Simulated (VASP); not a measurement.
# Ag (P6_3/mmc) in VASP: relaxation of the atoms with PBE

Aim: the relaxation of the atoms of Ag with PBE.

Program: VASP 6.6.1. These are calculated values, not measurements. Logs are shortened: lines on timing, memory, paths and dates and some standing lists are left out, and cuts for length are marked.

**1. The cell of the first run**

It takes space group P6_3/mmc (No. 194, hexagonal). Conventional cell: a = 2.930 Å, b = 2.930 Å, c = 4.886 Å, α = 90.00°, β = 90.00°, γ = 120.00°. Within 3.9 Å of Ag (site symmetry -6m2) lie 12 Ag at 2.93 to 2.97 Å.

This isn't the form of Ag at room conditions, which is fcc.

**2. Relaxation of the atoms, PBE (z stretched by +2 %)**

Contents of INCAR:

```
SYSTEM = Ag
PREC = Accurate
ENCUT = 450
EDIFF = 1E-7
ISMEAR = -1
SIGMA = 0.05
LREAL = .FALSE.
LASPH = .TRUE.
NELM = 120
ALGO = Normal
ISIF = 2
LWAVE = .FALSE.
LCHARG = .FALSE.
GGA = PE
IBRION = 2
NSW = 80
EDIFFG = -0.02
GGA_COMPAT = .FALSE.
NELMIN = 4
```

Contents of KPOINTS:

```
regular mesh
0
G
  18 18 10
  0 0 0
```

Contents of POSCAR:

```
Ag
1.0
    2.9300000000      0.0000000000      0.0000000000
   -1.4650000000      2.5374544331      0.0000000000
    0.0000000000      0.0000000000      4.8858000000
Ag
2
Direct
    0.3333333333      0.6666666667      0.2500000000
    0.6666666667      0.3333333333      0.7500000000
```

Potentials or basis: VASP PAW PBE potentials, release 64 (Ag).

On the command line:

```console
> cat potpaw_PBE.64/Ag/POTCAR > POTCAR
> mpirun -np 1 vasp_std > vasp.out
```

OUTCAR:

```text
SYSTEM = Ag
   PREC = Accurate
   ENCUT = 450
   EDIFF = 1E-7
   ISMEAR = -1
   LREAL = .FALSE.
   LASPH = .TRUE.
   NELM = 120
   ISIF = 2
   GGA = PE
   IBRION = 2
   NSW = 80
   EDIFFG = -0.02
   NELMIN = 4

 ion  position               nearest neighbor table
   1  0.333  0.667  0.250-   2 2.97   2 2.97   2 2.97   2 2.97   2 2.97   2 2.97
   2  0.667  0.333  0.750-   1 2.97   1 2.97   1 2.97   1 2.97   1 2.97   1 2.97

  LATTYP: Found a hexagonal cell.
 ALAT       =     2.9300000000
 C/A-ratio  =     1.6675085324

  Lattice vectors:

 A1 = (   2.9300000000,   0.0000000000,   0.0000000000)
 A2 = (  -1.4650000000,   2.5374544331,   0.0000000000)
 A3 = (   0.0000000000,   0.0000000000,   4.8858000000)

Analysis of symmetry for initial positions (statically):
=====================================================================
 Subroutine PRICEL returns:
 Original cell was already a primitive cell.

 Routine SETGRP: Setting up the symmetry group for a
 hexagonal supercell.

 Subroutine GETGRP returns: Found 24 space group operations
 (whereof 12 operations were pure point group operations)
 out of a pool of 24 trial point group operations.

The static configuration has the point symmetry D_3d.
 The point group associated with its full space group is D_6h.

Analysis of symmetry for dynamics (positions and initial velocities):
=====================================================================
 Subroutine PRICEL returns:
 Original cell was already a primitive cell.

 Routine SETGRP: Setting up the symmetry group for a
 hexagonal supercell.

 Subroutine GETGRP returns: Found 24 space group operations
 (whereof 12 operations were pure point group operations)
 out of a pool of 24 trial point group operations.

The dynamic configuration has the point symmetry D_3d.
 The point group associated with its full space group is D_6h.

 Subroutine INISYM returns: Found 24 space group operations
 (whereof 12 operations are pure point group operations),
 and found     1 'primitive' translations

----------------------------------------------------------------------------------------

                                     Primitive cell

  volume of cell :      36.3247

  direct lattice vectors                    reciprocal lattice vectors
     2.930000000  0.000000000  0.000000000     0.341296928  0.197047873  0.000000000
    -1.465000000  2.537454433  0.000000000     0.000000000  0.394095747  0.000000000
[... 95 lines left out ...]
   PSTRESS=    0.0 pullay stress
   NELECT =      22.0000    total number of electrons
   NUPDOWN=      -1.0000    fix difference up-down
   EMIN   =  10.00;   EMAX   =-10.00  energy-range for DOS
   EFERMI =   0.00;   METHOD = LEGACY
   ISMEAR =    -1;   SIGMA  =   0.05  broadening in eV -4-tet -1-fermi 0-gaus
   EFERMI_NEDOS =   21; number of points for ismear=-14 and -15
   IALGO  =     38    algorithm
   IMIX   =      4    mixing-type and parameters
     AMIX     =   0.40;   BMIX     =  1.00
     AMIX_MAG =   1.60;   BMIX_MAG =  1.00
  volume/ion in A,a.u.               =      18.16       122.57
  Fermi-wavevector in a.u.,A,eV,Ry     =   1.385102  2.617464 26.102894  1.918509
  Thomas-Fermi vector in A             =   2.509544
   LORBIT       =      0    0 simple, 1 ext, 2 COOP (PROOUT), +10 PAW based schemes
   GGA     = PE    functional components
   LHFCALC =     F    Hartree Fock is set to
   AEXX    =    0.0000 exact exchange contribution
   IVDW    =     0    specifies the selected vdW correction
   LEPSILON=     F    determine dielectric tensor
   LRPA    =     F    only Hartree local field effects (RPA)
 conjugate gradient relaxation of ions
 non-spin polarized calculation
  energy-cutoff  :      450.00
  volume of cell :       36.32
 maximum number of plane-waves:       802
   NGX = 11   NGY = 11   NGZ = 17

 number of electron      22.0000001 magnetization

 Free energy of the ion-electron system (eV)
  ---------------------------------------------------
  ext. energy  EPLUGINS =         0.00000000
  ---------------------------------------------------
  free energy    TOTEN  =        -5.42460024 eV

  energy without entropy =       -5.41846573  energy(sigma->0) =       -5.42153298

 E-fermi :   7.5760     XC(G=0): -11.8349

 val. band max:        7.5753671118   @ k =   0.4444   0.0556   0.1000
 cond. band min:       7.5879038689   @ k =   0.1667   0.1667   0.3000
 fundamental gap:      0.0125367571
 Fermi energy:         7.5760045128

 k-point     1 :       0.0000    0.0000    0.0000
  band No.  band energies     occupation
      1       0.2677      2.00000
      2       1.5468      2.00000
      3       2.9142      2.00000
      4       3.0741      2.00000
      5       3.0741      2.00000
      6       3.2698      2.00000
      7       3.2698      2.00000
      8       3.6680      2.00000
      9       3.6680      2.00000
     10       4.5092      2.00000
     11       4.5092      2.00000
     12       7.2134      1.99858
     13      10.5757      0.00000
     14      23.2086      0.00000
[... 401 lines left out ...]
      2       2.0141      2.00000
      3       2.0870      2.00000
      4       3.0193      2.00000
      5       3.2659      2.00000
      6       3.4367      2.00000
      7       3.6075      2.00000
      8       4.5091      2.00000
      9       4.5813      2.00000
     10       4.6657      2.00000
     11       7.2843      1.99417
     12      10.3613      0.00000
     13      13.8146      0.00000
     14      14.2463      0.00000
     15      16.4656      0.00000

 [... further k-points ...]

------------------------ aborting loop because EDIFF is reached ----------------------------------------

  FORCE on cell =-STRESS in cart. coord.  units (eV):
  Direction    XX          YY          ZZ          XY          YZ          ZX
  --------------------------------------------------------------------------------------
  -------------------------------------------------------------------------------------
  Total       -0.1933313     -0.1933313     -0.4995913      0.0000000      0.0000000      0.0000000
  in kB       -8.5272916     -8.5272916    -22.0355509      0.0000000      0.0000000      0.0000000
  external PRESSURE =     -13.0300447 kB  Pullay stress =       0.0000000 kB

 VOLUME and BASIS-vectors are now :
 -----------------------------------------------------------------------------
  energy-cutoff  :      450.00
  volume of cell :       36.32
      direct lattice vectors                 reciprocal lattice vectors
     2.930000000  0.000000000  0.000000000     0.341296928  0.197047873  0.000000000
    -1.465000000  2.537454433  0.000000000     0.000000000  0.394095747  0.000000000
     0.000000000  0.000000000  4.885800000     0.000000000  0.000000000  0.204674772

 POSITION                                       TOTAL-FORCE (eV/Angst)
 -----------------------------------------------------------------------------------
     -0.00000      1.69164      1.22145         0.000000     -0.000000     -0.000000
      1.46500      0.84582      3.66435        -0.000000      0.000000      0.000000
 -----------------------------------------------------------------------------------
    total drift:                               -0.000000      0.000000     -0.000000

  FREE ENERGIE OF THE ION-ELECTRON SYSTEM (eV)
  ---------------------------------------------------
  free  energy   TOTEN  =        -5.4246002358 eV

  energy  without entropy=       -5.4184657262  energy(sigma->0) =       -5.42153298

 reached required accuracy - stopping structural energy minimisation
```

Wall time 1.9 min (1 thread of Intel Xeon 8259CL, shared host); peak memory 0.2 GiB.

Results:

| Quantity | Value |
| --- | --- |
| Free energy | -5.4246 eV |
| Pressure after relaxing | -1.3 GPa |
| Band gap on the k mesh | zero (bands 11 and 12 overlap by 7.38 eV) |

Stress tensor (GPa, compression positive):
```
-0.85  0.00  0.00
 0.00 -0.85  0.00
 0.00  0.00 -2.20
```

Final structure:
```cif
data_structure
_symmetry_space_group_name_H-M 'P 1'
_symmetry_Int_Tables_number 1
_cell_length_a 2.9300
_cell_length_b 2.9300
_cell_length_c 4.8858
_cell_angle_alpha 90.000
_cell_angle_beta 90.000
_cell_angle_gamma 120.000
_cell_volume 36.32
loop_
_atom_site_label
_atom_site_type_symbol
_atom_site_fract_x
_atom_site_fract_y
_atom_site_fract_z
_atom_site_occupancy
Ag1 Ag 0.33333 0.66667 0.25000 1
Ag2 Ag 0.66667 0.33333 0.75000 1
```

Levels at points of the mesh, in eV from the Fermi level:
| k point | band 8 | band 9 | band 10 | band 11 | band 12 | band 13 | band 14 | band 15 |
| --- | --- | --- | --- | --- | --- | --- | --- | --- |
| (0.00, 0.00, 0.00) | -3.91 | -3.91 | -3.07 | -3.07 | -0.36 | 3.00 | 15.63 | 16.92 |
| (0.50, 0.00, 0.00) | -2.93 | -2.90 | -2.79 | 0.20 | 1.50 | 6.50 | 6.81 | 8.73 |
| (0.00, 0.00, 0.50) | -4.34 | -3.35 | -3.35 | -3.35 | -3.35 | 10.25 | 10.25 | 15.97 |
| (0.50, 0.00, 0.50) | -3.10 | -2.83 | -2.83 | 0.87 | 0.87 | 4.30 | 4.30 | 13.28 |

Caveat: the cell differs from its parent crystal (z stretched by +2 %).
